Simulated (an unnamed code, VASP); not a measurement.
Pb in VASP and in the unnamed code

Contents of INCAR:

```
PREC = Accurate
ENCUT = 600
EDIFF = 1E-7
ISMEAR = -1
SIGMA = 0.1
LREAL = F
LASPH = T
NELM = 80
ALGO = Normal
ISIF = 3
LWAVE = F
LCHARG = F
GGA = PS
IBRION = 2
NSW = 80
EDIFFG = -0.01
```

The input KPOINTS:

```
regular mesh
0
Gamma
  10 10 6
```

File POSCAR:

```
Pb
1.0
    3.5005272341      0.0000000000      0.0000000000
   -1.7502636171      3.0315455114      0.0000000000
    0.0000000000      0.0000000000      5.7163609733
Pb
2
Direct
    0.3333333333      0.6666666667      0.2500000000
    0.6666666667      0.3333333333      0.7500000000
```

Input for the unnamed code:

```yaml
crystal:
  lattice:
    - [3.5005272341, 0.0, 0.0]
    - [-1.7502636171, 3.0315455114, 0.0]
    - [0.0, 0.0, 5.7163609733]
  atoms:
    - { symbol: Pb, position: [0.3333333333, 0.6666666667, 0.25] }
    - { symbol: Pb, position: [0.6666666667, 0.3333333333, 0.75] }
hamiltonian:
  xc: pbesol
  pseudopotentials:
    kind: paw
    paw:
      Pb: "pseudopotentials/Pb.paw"
basis:
  ecutwfc: 420
  fft_grid_basis: typed
kpoints:
  mp_grid: { grid: [10, 10, 6], shift: [0, 0, 0] }
magnetization:
  spin_polarized: false
scf:
  occupations: { method: fermi_dirac, width: 0.1 }
relax:
  max_steps: 60
  f_tol: 0.01
  cell: {}
output:
  write_density: true
  write_potential: true
  elf: true
  volumetric_format: npy
```

Alike in both runs: task relaxation of cell and atoms; functional PBEsol; k mesh 10 × 10 × 6; occupations fermi-dirac, width 0.1 eV; no spin polarisation.

|  | VASP | unnamed code |
| --- | --- | --- |
| version | VASP 6.6.1 | unnamed code |
| potentials or method | VASP PAW PBE potentials, release 64 (Pb_d) | plane waves (420 eV) with PAW, scalar-relativistic |
| plane-wave cutoff (eV) | 600 | 420 |
| valence electrons in the cell | 28 | 28 |

The unnamed code gave:

* relaxed volume (Å³/atom): 29.83
* relaxed length of the cell vector where the two differ most in proportion (Å): 5.701

Question: Estimate VASP's values.

Answer: Relaxed volume (Å³/atom): 29.83; relaxed length of the cell vector where the two differ most in proportion (Å): 5.707.

VASP's potentials were made for PBE, not for PBEsol, and the unnamed code warns of the same on its side.

Neither program's run includes spin-orbit coupling.
